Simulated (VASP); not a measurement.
# AlN in VASP: settings compared

Aim: see how the results for AlN move with the level of theory and the settings. Levels: revPBE, r2SCAN. Tasks: single point.

Program: VASP 6.6.1. These are calculated values, not measurements. Logs are shortened: lines on timing, memory, paths and dates and some standing lists are left out, and cuts for length are marked.

## 1. The cell of the first run

It takes space group F-43m (No. 216, cubic). Conventional cell: a = 4.370 Å, b = 4.370 Å, c = 4.370 Å, α = 90.00°, β = 90.00°, γ = 90.00°. Al (site symmetry -43m) has 4 N at 1.89 Å within 2.5 Å. Within 2.5 Å of N (site symmetry -43m) lie 4 Al at 1.89 Å.

## 2. Single point, revPBE

INCAR reads:

```
PREC = Accurate ; ENCUT = 600
EDIFF = 1E-6 ; ISMEAR = 0
SIGMA = 0.01 ; LREAL = F
LASPH = T ; NELM = 120
ALGO = Normal ; ISIF = 2
LWAVE = F ; LCHARG = F
GGA = RE ; NBANDS = 11
GGA_COMPAT = F
```

KPOINTS reads:

```
regular mesh
0
Gamma
  8 8 8
```

POSCAR reads:

```
AlN
1.0
    0.0000000000      2.1848997670      2.1848997670
    2.1848997670      0.0000000000      2.1848997670
    2.1848997670      2.1848997670      0.0000000000
Al N
1 1
Direct
    0.0000000000      0.0000000000      0.0000000000
    0.2500000000      0.2500000000      0.2500000000
```

Potentials or basis: VASP PAW PBE potentials, release 64 (Al, N).

Run with:

```console
$ cat potpaw_PBE.64/Al/POTCAR potpaw_PBE.64/N/POTCAR > POTCAR
$ mpirun -np 1 vasp_std > vasp.out
```

OUTCAR:

```text
PREC = Accurate
   ENCUT = 600
   EDIFF = 1E-6
   ISMEAR = 0
   LREAL = F
   LASPH = T
   NELM = 120
   ISIF = 2
   GGA = RE

 ion  position               nearest neighbor table
   1  0.000  0.000  0.000-   2 1.89   2 1.89   2 1.89   2 1.89
   2  0.250  0.250  0.250-   1 1.89   1 1.89   1 1.89   1 1.89

  LATTYP: Found a face centered cubic cell.
 ALAT       =     4.3697995340

  Lattice vectors:

 A1 = (   0.0000000000,   2.1848997670,   2.1848997670)
 A2 = (   2.1848997670,   0.0000000000,   2.1848997670)
 A3 = (   2.1848997670,   2.1848997670,   0.0000000000)

Analysis of symmetry for initial positions (statically):
=====================================================================
 Subroutine PRICEL returns:
 Original cell was already a primitive cell.

 Routine SETGRP: Setting up the symmetry group for a
 face centered cubic supercell.

 Subroutine GETGRP returns: Found 24 space group operations
 (whereof 24 operations were pure point group operations)
 out of a pool of 48 trial point group operations.

The static configuration has the point symmetry T_d .

Analysis of symmetry for dynamics (positions and initial velocities):
=====================================================================
 Subroutine PRICEL returns:
 Original cell was already a primitive cell.

 Routine SETGRP: Setting up the symmetry group for a
 face centered cubic supercell.

 Subroutine GETGRP returns: Found 24 space group operations
 (whereof 24 operations were pure point group operations)
 out of a pool of 48 trial point group operations.

The dynamic configuration has the point symmetry T_d .

 Subroutine INISYM returns: Found 24 space group operations
 (whereof 24 operations are pure point group operations),
 and found     1 'primitive' translations

----------------------------------------------------------------------------------------

                                     Primitive cell

  volume of cell :      20.8605

  direct lattice vectors                    reciprocal lattice vectors
     0.000000000  2.184899767  2.184899767    -0.228843450  0.228843450  0.228843450
     2.184899767  0.000000000  2.184899767     0.228843450 -0.228843450  0.228843450
     2.184899767  2.184899767  0.000000000     0.228843450  0.228843450 -0.228843450

  length of vectors
     3.089914883  3.089914883  3.089914883     0.396368482  0.396368482  0.396368482

  position of ions in fractional coordinates (direct lattice)
     0.000000000  0.000000000  0.000000000
     0.250000000  0.250000000  0.250000000

  ion indices of the primitive-cell ions
   primitive index   ion index
                 1           1
[... 85 lines left out ...]
   NUPDOWN=      -1.0000    fix difference up-down
   EMIN   =  10.00;   EMAX   =-10.00  energy-range for DOS
   EFERMI =   0.00;   METHOD = LEGACY
   ISMEAR =     0;   SIGMA  =   0.01  broadening in eV -4-tet -1-fermi 0-gaus
   EFERMI_NEDOS =   21; number of points for ismear=-14 and -15
   IALGO  =     38    algorithm
   IMIX   =      4    mixing-type and parameters
     AMIX     =   0.40;   BMIX     =  1.00
     AMIX_MAG =   1.60;   BMIX_MAG =  1.00
  volume/ion in A,a.u.               =      10.43        70.39
  Fermi-wavevector in a.u.,A,eV,Ry     =   1.189406  2.247651 19.247967  1.414686
  Thomas-Fermi vector in A             =   2.325514
   LORBIT       =      0    0 simple, 1 ext, 2 COOP (PROOUT), +10 PAW based schemes
   GGA     = RE    functional components
   LHFCALC =     F    Hartree Fock is set to
   AEXX    =    0.0000 exact exchange contribution
   IVDW    =     0    specifies the selected vdW correction
   LEPSILON=     F    determine dielectric tensor
   LRPA    =     F    only Hartree local field effects (RPA)
 non-spin polarized calculation
 Gauss-broadening in eV      SIGMA  =   0.01
  energy-cutoff  :      600.00
  volume of cell :       20.86
 maximum number of plane-waves:       725
 NGX is ok and might be reduce to    28

 number of electron       7.9999999 magnetization

 Free energy of the ion-electron system (eV)
  ---------------------------------------------------
  ext. energy  EPLUGINS =         0.00000000
  ---------------------------------------------------
  free energy    TOTEN  =       -14.23211584 eV

  energy without entropy =      -14.23211584  energy(sigma->0) =      -14.23211584

 E-fermi :   6.1252     XC(G=0): -10.8365

 val. band max:        6.0433371640   @ k =   0.0000   0.0000   0.0000
 cond. band min:       9.3912444460   @ k =   0.5000   0.5000   0.0000
 fundamental gap:      3.3479072819
 Fermi energy:         6.1251941355

 k-point     1 :       0.0000    0.0000    0.0000
  band No.  band energies     occupation
      1      -8.9615      2.00000
      2       6.0433      2.00000
      3       6.0433      2.00000
      4       6.0433      2.00000
      5      10.2543      0.00000
      6      18.6757      0.00000
      7      18.6757      0.00000
      8      18.6757      0.00000
      9      23.7336      0.00000
     10      23.7336      0.00000
     11      25.1698      0.00000
[... 309 lines left out ...]
 k-point    24 :      -0.3750    0.2500    0.1250
  band No.  band energies     occupation
      1      -6.6216      2.00000
      2       0.9314      2.00000
      3       3.8354      2.00000
      4       4.9353      2.00000
      5      13.1758      0.00000
      6      15.3541      0.00000
      7      18.2794      0.00000
      8      18.7865      0.00000
      9      23.2959      0.00000
     10      24.8605      0.00000
     11      28.1433      0.00000

 [... further k-points ...]

------------------------ aborting loop because EDIFF is reached ----------------------------------------

  FORCE on cell =-STRESS in cart. coord.  units (eV):
  Direction    XX          YY          ZZ          XY          YZ          ZX
  --------------------------------------------------------------------------------------
  -------------------------------------------------------------------------------------
  Total        0.8726098      0.8726098      0.8726098      0.0000000      0.0000000      0.0000000
  in kB       67.0202599     67.0202599     67.0202599      0.0000000      0.0000000      0.0000000
  external PRESSURE =      67.0202599 kB  Pullay stress =       0.0000000 kB

 VOLUME and BASIS-vectors are now :
 -----------------------------------------------------------------------------
  energy-cutoff  :      600.00
  volume of cell :       20.86
      direct lattice vectors                 reciprocal lattice vectors
     0.000000000  2.184899767  2.184899767    -0.228843450  0.228843450  0.228843450
     2.184899767  0.000000000  2.184899767     0.228843450 -0.228843450  0.228843450
     2.184899767  2.184899767  0.000000000     0.228843450  0.228843450 -0.228843450

 POSITION                                       TOTAL-FORCE (eV/Angst)
 -----------------------------------------------------------------------------------
      0.00000      0.00000      0.00000        -0.000000     -0.000000     -0.000000
      1.09245      1.09245      1.09245         0.000000      0.000000      0.000000
 -----------------------------------------------------------------------------------
    total drift:                                0.000000      0.000000      0.000000

  FREE ENERGIE OF THE ION-ELECTRON SYSTEM (eV)
  ---------------------------------------------------
  free  energy   TOTEN  =       -14.2321158368 eV

  energy  without entropy=      -14.2321158368  energy(sigma->0) =      -14.23211584
```

stdout:

```text
POSCAR found type information on POSCAR AlN
 POSCAR found :  2 types and       2 ions
 scaLAPACK will be used
 -----------------------------------------------------------------------------
|                                                                             |
|                                                                             |
|     You enforced a specific xc type in the INCAR file but a different       |
|     I HOPE YOU KNOW WHAT YOU ARE DOING!                                     |
|                                                                             |
 -----------------------------------------------------------------------------

 LDA part: xc-table for (Slater+PW92), standard interpolation
 POSCAR, INCAR and KPOINTS ok, starting setup
 FFT: planning ... GRIDC
 FFT: planning ... GRID_SOFT
 FFT: planning ... GRID
 WAVECAR not read
 entering main loop
```

Run time: 11 s. Hardware: 1 thread of Intel Xeon (Emerald Rapids), shared host; peak memory 0.15 GiB.

Results:

| Quantity | Value |
| --- | --- |
| Free energy | -14.2321 eV |
| Pressure | 6.7 GPa |
| Band gap on the k mesh | 3.35 eV (least direct gap 4.21 eV) |

Levels at points of the mesh, in eV from the valence-band top:
```
           k point  band 2  band 3  band 4  band 5  band 6  band 7
(0.00, 0.00, 0.00)    0.00    0.00    0.00    4.21   12.63   12.63
(0.50, 0.00, 0.00)   -5.82   -0.48   -0.48    7.44    9.90   11.19
(0.50, 0.50, 0.00)   -4.87   -1.76   -1.76    3.35    8.69   14.04
```

Caveat: the cell stands under pressure; the PAW data sets were made with another functional, which shifts forces and pressure a little.

(Part 1 of 2 ends here.)
